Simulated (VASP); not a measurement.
# P (P4/mmm) in VASP: single point with PBEsol+D3(BJ)

Aim: the single point of P with PBEsol+D3(BJ).

All numbers are computed with VASP 6.6.1; they aren't measurements. Logs are shortened: lines on timing, memory, paths and dates and some standing lists are left out, and cuts for length are marked.

## 1. The cell of the first run

Symmetry: P4/mmm, No. 123, tetragonal system. Conventional cell: a = 4.487 Å, b = 4.487 Å, c = 4.159 Å, α = 90.00°, β = 90.00°, γ = 90.00°. P (site symmetry 4/mmm) has 6 P at 4.16 to 4.49 Å within 5.5 Å.

## 2. Single point, PBEsol+D3(BJ) (strain +0.050 along x and y, -0.050 along z)

INCAR

```
ALGO = Normal
EDIFF = 1E-6
ENCUT = 520
GGA = PS
ISIF = 2
ISMEAR = 0
IVDW = 12
LASPH = True
LCHARG = False
LREAL = False
LWAVE = False
NBANDS = 8
NELM = 60
PREC = Accurate
SIGMA = 0.15
```

KPOINTS

```
k-points
0
Gamma
  12 12 12
```

POSCAR

```
P
1.0
    4.4865501003      0.0000000000      0.0000000000
    0.0000000000      4.4865501003      0.0000000000
    0.0000000000      0.0000000000      4.1591000000
P
1
Direct
    0.0000000000      0.0000000000      0.0000000000
```

Potentials or basis: VASP PAW PBE potentials, release 64 (P).

Launch:

```bash
> cat potpaw_PBE.64/P/POTCAR > POTCAR
> mpirun -np 1 vasp_std > vasp.out
```

OUTCAR:

```text
EDIFF = 1E-6
   ENCUT = 520
   GGA = PS
   ISIF = 2
   ISMEAR = 0
   IVDW = 12
   LASPH = True
   LREAL = False
   NELM = 60
   PREC = Accurate
 IVDW          = 12

 ion  position               nearest neighbor table
   1  0.000  0.000  0.000-

  LATTYP: Found a simple tetragonal cell.
 ALAT       =     4.4865501003
 C/A-ratio  =     0.9270151691

  Lattice vectors:

 A1 = (   4.4865501003,   0.0000000000,   0.0000000000)
 A2 = (   0.0000000000,   4.4865501003,   0.0000000000)
 A3 = (   0.0000000000,   0.0000000000,   4.1591000000)

Analysis of symmetry for initial positions (statically):
=====================================================================
 Subroutine PRICEL returns:
 Original cell was already a primitive cell.

 Routine SETGRP: Setting up the symmetry group for a
 simple tetragonal supercell.

 Subroutine GETGRP returns: Found 16 space group operations
 (whereof 16 operations were pure point group operations)
 out of a pool of 16 trial point group operations.

The static configuration has the point symmetry D_4h.

Analysis of symmetry for dynamics (positions and initial velocities):
=====================================================================
 Subroutine PRICEL returns:
 Original cell was already a primitive cell.

 Routine SETGRP: Setting up the symmetry group for a
 simple tetragonal supercell.

 Subroutine GETGRP returns: Found 16 space group operations
 (whereof 16 operations were pure point group operations)
 out of a pool of 16 trial point group operations.

The dynamic configuration has the point symmetry D_4h.

 Subroutine INISYM returns: Found 16 space group operations
 (whereof 16 operations are pure point group operations),
 and found     1 'primitive' translations

----------------------------------------------------------------------------------------

                                     Primitive cell

  volume of cell :      83.7191

  direct lattice vectors                    reciprocal lattice vectors
     4.486550100  0.000000000  0.000000000     0.222888406  0.000000000  0.000000000
     0.000000000  4.486550100  0.000000000     0.000000000  0.222888406  0.000000000
     0.000000000  0.000000000  4.159100000     0.000000000  0.000000000  0.240436633

  length of vectors
     4.486550100  4.486550100  4.159100000     0.222888406  0.222888406  0.240436633

  position of ions in fractional coordinates (direct lattice)
     0.000000000  0.000000000  0.000000000

  ion indices of the primitive-cell ions
   primitive index   ion index
                 1           1

----------------------------------------------------------------------------------------

 KPOINTS: k-points

Automatic generation of k-mesh.
 Grid dimensions read from file:
 generate k-points for:   12   12   12

 Generating k-lattice:

  Cartesian coordinates                     Fractional coordinates (reciprocal lattice)
     0.018574034  0.000000000  0.000000000     0.083333333  0.000000000  0.000000000
     0.000000000  0.018574034  0.000000000     0.000000000  0.083333333  0.000000000
     0.000000000  0.000000000  0.020036386     0.000000000  0.000000000  0.083333333

  Length of vectors
     0.018574034  0.018574034  0.020036386

  Shift w.r.t. Gamma in fractional coordinates (k-lattice)
     0.000000000  0.000000000  0.000000000

 Subroutine IBZKPT returns following result:
 ===========================================

 Found    196 irreducible k-points:

 Following reciprocal coordinates:
            Coordinates               Weight
  0.000000  0.000000  0.000000      1.000000
  0.083333  0.000000  0.000000      4.000000
  0.166667  0.000000  0.000000      4.000000
  0.250000  0.000000  0.000000      4.000000
  0.333333  0.000000  0.000000      4.000000
  0.416667  0.000000  0.000000      4.000000
[... 16 lines left out ...]
  0.333333  0.333333  0.000000      4.000000
  0.416667  0.333333  0.000000      8.000000
 [... further k-points ...]
   k-points           NKPTS =    196   k-points in BZ     NKDIM =    196   number of bands    NBANDS=      8
   number of dos      NEDOS =    301   number of ions     NIONS =      1
   total plane-waves  NPLWV =  41472
   dimension x,y,z NGX =    36 NGY =   36 NGZ =   32
   dimension x,y,z NGXF=    72 NGYF=   72 NGZF=   64
   ions per type =               1
   NGX,Y,Z   is equivalent  to a cutoff of  13.34, 13.34, 12.79 a.u.
   NGXF,Y,Z  is equivalent  to a cutoff of  26.68, 26.68, 25.58 a.u.
 SYSTEM =  unknown system
   PREC   = accura    normal or accurate (medium, high low for compatibility)
   ISTART =      0    job   : 0-new  1-cont  2-samecut
   ICHARG =      2    charge: 1-file 2-atom 10-const
   ISPIN  =      1    spin polarized calculation?
   LNONCOLLINEAR =      F non collinear calculations
   LSORBIT =      F    spin-orbit coupling
   LASPH  =      T    aspherical Exc in radial PAW
   ENCUT  =  520.0 eV  38.22 Ry    6.18 a.u.   8.34  8.34  7.73*2*pi/ulx,y,z
   NELM   =     60;   NELMIN=  2; NELMDL= -5     # of ELM steps
   EDIFF  = 0.1E-05   stopping-criterion for ELM
   LREAL  =      F    real-space projection
   EDIFFG = 0.1E-04   stopping-criterion for IOM
   NSW    =      0    number of steps for IOM
   IBRION =     -1    ionic relax: 0-MD 1-quasi-New 2-CG
   NFREE  =      0    steps in history (QN), initial steepest desc. (CG)
   ISIF   =      2    stress and relaxation
   ISYM   =      2    0-nonsym 1-usesym 2-fastsym
   POTIM  = 0.5000    time-step for ionic-motion
   TEBEG  =    0.0;   TEEND  =   0.0 temperature during run
   PSTRESS=    0.0 pullay stress
   NELECT =       5.0000    total number of electrons
   NUPDOWN=      -1.0000    fix difference up-down
   EMIN   =  10.00;   EMAX   =-10.00  energy-range for DOS
   EFERMI =   0.00;   METHOD = LEGACY
   ISMEAR =     0;   SIGMA  =   0.15  broadening in eV -4-tet -1-fermi 0-gaus
   EFERMI_NEDOS =   21; number of points for ismear=-14 and -15
   IALGO  =     38    algorithm
   IMIX   =      4    mixing-type and parameters
     AMIX     =   0.40;   BMIX     =  1.00
     AMIX_MAG =   1.60;   BMIX_MAG =  1.00
  volume/ion in A,a.u.               =      83.72       564.96
  Fermi-wavevector in a.u.,A,eV,Ry     =   0.639917  1.209267  5.571494  0.409493
  Thomas-Fermi vector in A             =   1.705751
   LORBIT       =      0    0 simple, 1 ext, 2 COOP (PROOUT), +10 PAW based schemes
   GGA     = PS    functional components
   LHFCALC =     F    Hartree Fock is set to
   AEXX    =    0.0000 exact exchange contribution
   IVDW    =    12    specifies the selected vdW correction
   LEPSILON=     F    determine dielectric tensor
   LRPA    =     F    only Hartree local field effects (RPA)
 non-spin polarized calculation
 Gauss-broadening in eV      SIGMA  =   0.15
  energy-cutoff  :      520.00
  volume of cell :       83.72
 maximum number of plane-waves:      2283
 NGX is ok and might be reduce to    36

 number of electron       5.0000000 magnetization

 Free energy of the ion-electron system (eV)
  ---------------------------------------------------
  ext. energy  EPLUGINS =         0.00000000
  ---------------------------------------------------
  free energy    TOTEN  =        -1.11709703 eV

  energy without entropy =       -1.07337568  energy(sigma->0) =       -1.09523636

 E-fermi :  -3.1891     XC(G=0):  -4.9020

 val. band max:       -3.1893888623   @ k =   0.5000   0.3333   0.5000
 cond. band min:      -3.1835508256   @ k =   0.5000   0.0833   0.2500
 fundamental gap:      0.0058380367
 Fermi energy:        -3.1891157704

 k-point     1 :       0.0000    0.0000    0.0000
  band No.  band energies     occupation
      1     -11.8995      2.00000
      2      -2.8212      0.00052
      3      -2.8212      0.00052
      4      -2.4816      0.00000
      5       1.3957      0.00000
      6       4.1365      0.00000
      7       4.4170      0.00000
      8       8.3882      0.00000

 k-point     2 :       0.0833    0.0000    0.0000
  band No.  band energies     occupation
      1     -11.8921      2.00000
      2      -2.9131      0.00925
      3      -2.8141      0.00041
      4      -2.4754      0.00000
      5       1.5040      0.00000
      6       4.2094      0.00000
      7       4.4552      0.00000
      8       7.9779      0.00000

 k-point     3 :       0.1667    0.0000    0.0000
  band No.  band energies     occupation
      1     -11.8717      2.00000
      2      -3.1439      0.67004
      3      -2.7944      0.00020
      4      -2.4586      0.00000
      5       1.7860      0.00000
      6       4.3815      0.00000
      7       4.5695      0.00000
      8       7.3939      0.00000

 k-point     4 :       0.2500    0.0000    0.0000
  band No.  band energies     occupation
      1     -11.8433      2.00000
      2      -3.4234      1.97278
      3      -2.7671      0.00007
      4      -2.4352      0.00000
      5       2.1617      0.00000
      6       4.5538      0.00000
      7       4.6951      0.00000
      8       6.8831      0.00000

 k-point     5 :       0.3333    0.0000    0.0000
  band No.  band energies     occupation
      1     -11.8144      2.00000
      2      -3.6730      1.99999
      3      -2.7393      0.00002
      4      -2.4115      0.00000
      5       2.5731      0.00000
      6       4.5728      0.00000
      7       4.7638      0.00000
      8       6.4941      0.00000
[... 177 lines left out ...]
 k-point    22 :       0.5000    0.2500    0.0000
  band No.  band energies     occupation
      1     -11.7326      2.00000
      2      -3.7925      2.00000
      3      -3.2385      1.35882
      4      -2.3453      0.00000
      5       3.3184      0.00000
      6       4.0674      0.00000
      7       5.5341      0.00000
      8       6.0785      0.00000

 k-point    23 :       0.3333    0.3333    0.0000
  band No.  band energies     occupation
      1     -11.7337      2.00000
      2      -3.5500      1.99933
      3      -3.4898      1.99542
      4      -2.3463      0.00000
      5       3.0917      0.00000
      6       4.3137      0.00000
      7       5.7348      0.00000
      8       5.9763      0.00000

 k-point    24 :       0.4167    0.3333    0.0000
  band No.  band energies     occupation
      1     -11.7133      2.00000
      2      -3.6803      2.00000
      3      -3.4787      1.99366
      4      -2.3299      0.00000
      5       3.0156      0.00000
      6       4.4029      0.00000
      7       5.8640      0.00000
      8       6.0964      0.00000

 [... further k-points ...]

------------------------ aborting loop because EDIFF is reached ----------------------------------------

 Edisp (eV)   -0.07625

 E8    (eV) :    -0.0449

  FORCE on cell =-STRESS in cart. coord.  units (eV):
  Direction    XX          YY          ZZ          XY          YZ          ZX
  --------------------------------------------------------------------------------------
  -------------------------------------------------------------------------------------
  Total      -1.69286    -1.69286    -2.33598     0.00000     0.00000     0.00000
  in kB     -32.39721   -32.39721   -44.70487     0.00000     0.00000     0.00000
  external pressure =      -36.50 kB  Pullay stress =        0.00 kB

 VOLUME and BASIS-vectors are now :
 -----------------------------------------------------------------------------
  energy-cutoff  :      520.00
  volume of cell :       83.72
      direct lattice vectors                 reciprocal lattice vectors
     4.486550100  0.000000000  0.000000000     0.222888406  0.000000000  0.000000000
     0.000000000  4.486550100  0.000000000     0.000000000  0.222888406  0.000000000
     0.000000000  0.000000000  4.159100000     0.000000000  0.000000000  0.240436633

 POSITION                                       TOTAL-FORCE (eV/Angst)
 -----------------------------------------------------------------------------------
      0.00000      0.00000      0.00000         0.000000      0.000000      0.000000
 -----------------------------------------------------------------------------------
    total drift:                               -0.000000      0.000000      0.000000

  FREE ENERGIE OF THE ION-ELECTRON SYSTEM (eV)
  ---------------------------------------------------
  free  energy   TOTEN  =        -1.1933514893 eV

  energy  without entropy=       -1.1496301351  energy(sigma->0) =       -1.17149081
```

Run time: 58 s. Hardware: 1 thread of AMD EPYC 9R14 (Zen 4), shared host; peak memory 0.23 GiB.

Results:

| Quantity | Value |
| --- | --- |
| Free energy | -1.1934 eV |
| Pressure | -3.6 GPa |
| Band gap on the k mesh | zero (an odd number of electrons rules out a gap without spin polarisation) |
| Dispersion energy per atom | -0.076 eV |

Levels at points of the mesh, in eV from the Fermi level:
```tsv
k point	band 1	band 2	band 3	band 4	band 5	band 6	band 7	band 8
(0.00, 0.00, 0.00)	-8.71	0.37	0.37	0.71	4.58	7.33	7.61	11.58
(0.50, 0.00, 0.00)	-8.60	-0.71	0.48	0.80	6.37	7.32	8.12	9.36
(0.50, 0.50, 0.00)	-8.49	-0.49	-0.49	0.89	5.85	8.03	9.38	9.38
(0.00, 0.00, 0.50)	-8.50	-0.86	0.56	0.56	6.51	7.56	8.21	9.29
(0.50, 0.00, 0.50)	-8.40	-0.64	-0.36	0.65	5.91	8.04	9.47	9.64
(0.50, 0.50, 0.50)	-8.30	-0.46	-0.19	-0.19	6.84	6.84	7.14	9.19
```

Caveat: the cell differs from its parent crystal (strain +0.050 along x and y, -0.050 along z); the cell stands under tension; the nearest neighbours stand farther apart than a usual bond; the PAW data sets were made with another functional, which shifts forces and pressure a little; an odd number of electrons without spin polarisation forces a metal; a magnetic or distorted state may lie lower.
